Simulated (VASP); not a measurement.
The system is NaH.

```xyz
2
Lattice="2.9453 -0.0926 -0.0926 -0.0926 2.9453 -0.0926 -0.0926 -0.0926 2.9453" Properties=species:S:1:pos:R:3 pbc="T T T"
Na    0.0000    0.0000    0.0000
H     1.3800    1.3800    1.3800
```

This cell differs from its parent crystal: epitaxial 111 strain +3.6%.

Base run:

- Program: VASP 6.6.1
- Functional: r2SCAN
- Potentials or basis: VASP PAW PBE potentials, release 64 (Na_pv, H)
- Cutoff: 550 eV
- k mesh: 8 × 8 × 8
- Occupations: gaussian, width 0.01 eV
- Spin: no spin polarisation

Its results: band gap on the k mesh 1.69 eV (least direct gap 5.15 eV); pressure -0.2 GPa.

**Question.** The run is repeated on the same cell with these changes: functional from r2SCAN to PBE; cutoff from 550 eV to 500 eV; occupations from gaussian, width 0.01 eV to fermi-dirac, width 0.02 eV. What comes out?

**Answer.** Band gap on the k mesh 1.12 eV (least direct gap 4.48 eV); pressure 0.7 GPa.

Caveats: the structure was generated, so it needn't be the stable form of NaH; the PAW data sets were made with another functional, which shifts forces and pressure a little (at least some runs).

A k mesh can miss the band edges.

Wall-clock times with 2 atoms in the input: PBE single point, 9.6 s; r2SCAN single point, 45 s. They ran on one MPI rank of AMD EPYC 7R13 (Zen 3). Launch command: `mpirun -np 1 vasp_std > vasp.out`. This isn't a like-for-like benchmark. The hosts were shared with other jobs.
